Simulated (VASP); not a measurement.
Set up this calculation in VASP 6.6.1, as the native input.

```
Task                   : single point
Functional             : PBE
Potentials or basis    : VASP PAW PBE potentials, release 64 (Li_sv, I, F)
Cutoff                 : 650 eV
k mesh                 : 2 × 2 × 2, shifted
Occupations            : gaussian, width 0.01 eV
Spin                   : no spin polarisation
Dipole correction      : no
Further INCAR settings : LREAL = Auto; ALGO = Normal; EDIFF = 1e-06; NBANDS = 126
```

The structure of Li20IF19 (a cell with a defect) lies in POSCAR:

```
Li20IF19
1.0
   -2.0340907784     -4.0681815568      6.1022723352
    2.0340907784     -4.0681815568     -6.1022723352
    6.1022723352      4.0681815568      2.0340907784
Li I F
20 1 19
Direct
    0.5635519387      0.8884014868      0.9519534255
    0.3960530752      0.7987347191      0.2080750732
    0.2115985132      0.7635519387      0.4751504519
   -0.0093403541      0.9879780020     -0.0080750732
    0.8497128287      0.9404525787      0.2901654074
    0.7399318966      0.9399318966      0.6000000000
    0.6884014868      0.5364480613      0.7248495481
    0.5039469248      0.5012652809     -0.0080750732
    0.3364480613      0.4115985132      0.2480465745
    0.1600681034      0.3600681034      0.6000000000
    0.1120219980      0.7039469248      0.8026816439
    0.9500000000      0.6500000000      0.1000000000
    0.7879780020      0.5960530752      0.3973183561
    0.1595474213      0.0497128287      0.7092602499
    0.5987347191      0.1906596459      0.8026816439
    0.4500000000      0.1500000000      0.1000000000
    0.3012652809      0.1093403541      0.3973183561
    0.0502871713      0.3595474213      0.9098345926
    0.9093403541      0.3120219980      0.2080750732
    0.7404525787      0.2502871713      0.4907397501
    0.4500000000      0.6500000000      0.6000000000
    0.2950451011      0.5995973214      0.9164328539
    0.1356781394      0.5552730622      0.1909512016
    0.9213877528      0.8049548989      0.7045522202
    0.7643218606      0.7447269378      0.0090487984
    0.6049548989      0.7004026786      0.2835671461
    0.5447269378      0.3356781394      0.3804050772
    0.3995973214      0.2831644674      0.7045522202
    0.2422574397      0.2436098243     -0.0141327360
    0.0831644674      0.1786122472      0.2835671461
   -0.0213877528      0.4950451011      0.4954477798
    0.8563901757      0.4422574397      0.7986476154
    0.7000000000      0.4000000000      0.1000000000
    0.0436098243      0.8577425603      0.4013523846
    0.5004026786      0.0168355326      0.4954477798
    0.3552730622      0.9643218606      0.8195949228
    0.2000000000      0.9000000000      0.1000000000
    0.9500000000      0.1500000000      0.6000000000
    0.8168355326      0.1213877528      0.9164328539
    0.6577425603      0.0563901757      0.2141327360
```

These files were run (other wordings do the same):

INCAR

```
SYSTEM = Li20IF19
  ALGO = Normal
  EDIFF = 1E-6
  ENCUT = 650
  GGA = PE
  GGA_COMPAT = .False.
  ISIF = 2
  ISMEAR = 0
  LASPH = .True.
  LCHARG = .False.
  LREAL = Auto
  LWAVE = .False.
  NBANDS = 126
  NELM = 120
  PREC = Accurate
  SIGMA = 0.01
```

KPOINTS

```
Automatic mesh
0
Gamma
  2 2 2
  0.5 0.5 0.5
```

Potentials or basis: VASP PAW PBE potentials, release 64 (Li_sv, I, F).

Launch:

```console
$ cat potpaw_PBE.64/Li_sv/POTCAR potpaw_PBE.64/I/POTCAR potpaw_PBE.64/F/POTCAR > POTCAR
$ mpirun -np 1 vasp_std > vasp.out
```

It gave:

The pressure is 8.6 GPa. The largest force is 0.045 eV/Å and the band gap on the k mesh is 7.37 eV.

Caveat: spin-orbit coupling is left out, which moves the levels of the heavy elements.

Run time: 6.1 min on 1 thread of Intel(R) Xeon(R) Platinum 8259CL CPU @ 2.50GHz (Skylake/Cascade Lake), with other jobs on the host, peak memory 0.6 GiB.
